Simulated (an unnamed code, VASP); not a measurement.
Sc in VASP and in the unnamed code

INCAR

```
PREC     = Accurate       # precision mode
ENCUT    = 520            # plane-wave cutoff, eV
EDIFF    = 1E-6           # SCF threshold, eV
ISMEAR   = 0              # smearing method
SIGMA    = 0.15           # smearing width, eV
LREAL    = F              # projectors in reciprocal space
LASPH    = T              # aspherical terms in the spheres
NELM     = 100            # most SCF steps
ALGO     = Normal         # electronic algorithm
ISIF     = 2              # what is computed and relaxed
LWAVE    = F              # write WAVECAR
LCHARG   = F              # write CHGCAR
GGA      = PS             # functional
NBANDS   = 12             # bands
```

File KPOINTS:

```
Automatic mesh
0
Gamma
  18 18 18
```

Contents of POSCAR:

```
Sc
1.0
    0.0000000000      2.2364425000      2.2364425000
    2.2364425000      0.0000000000      2.2364425000
    2.2364425000      2.2364425000      0.0000000000
Sc
1
Direct
    0.0000000000      0.0000000000      0.0000000000
```

Input for the unnamed code:

```yaml
crystal:
  lattice:
    - [0.0, 2.2364425, 2.2364425]
    - [2.2364425, 0.0, 2.2364425]
    - [2.2364425, 2.2364425, 0.0]
  atoms:
    - { symbol: Sc, position: [0.0, 0.0, 0.0] }
basis:
  ecutwfc: 420
kpoints:
  mp_grid: { grid: [18, 18, 18] }
hamiltonian:
  xc: pbesol
scf:
  occupations: { method: gaussian, width: 0.15 }
output:
  forces: true
  stress: true
  eigenvalues: true
  write_density: true
  write_potential: true
  elf: true
  volumetric_format: npy
```

Change from the starting cell: strain -0.015 along x and y, -0.015 along z, atoms carried along.

Alike in both runs: task single point; functional PBEsol; k mesh 18 × 18 × 18; occupations gaussian, width 0.15 eV; no spin polarisation.

|  | VASP | unnamed code |
| --- | --- | --- |
| version | VASP 6.6.1 | unnamed code |
| potentials or method | VASP PAW PBE potentials, release 64 (Sc_sv) | scalar-relativistic, plane waves, PAW |
| plane-wave cutoff (eV) | 520 | 420 |
| valence electrons in the cell | 11 | 11 |

```tsv
	VASP	unnamed code	unnamed code less VASP
gap on the k mesh at the Fermi level (eV)	none	none	-
pressure (GPa)	3.2	3.1	-0.01
```

VASP's potentials were made for PBE, not for PBEsol. A gap of «none» marks a metal or a gap that the smearing closes. The functional is the same, so the differences come from potentials, cutoffs and numerics.

Time and hardware:

- unnamed code: 3.2 s of wall time on 1 thread of an Arm Neoverse V1, started by `dft run input.yaml --threads 1 --pin off --max-ram 2560MiB --backend cpu --events-out ev --progress --plain --runs-dir out`.

Each time is that of a single run on a shared host, so it is rough. A run may also have computed things that aren't shown. The unnamed code was a development build.
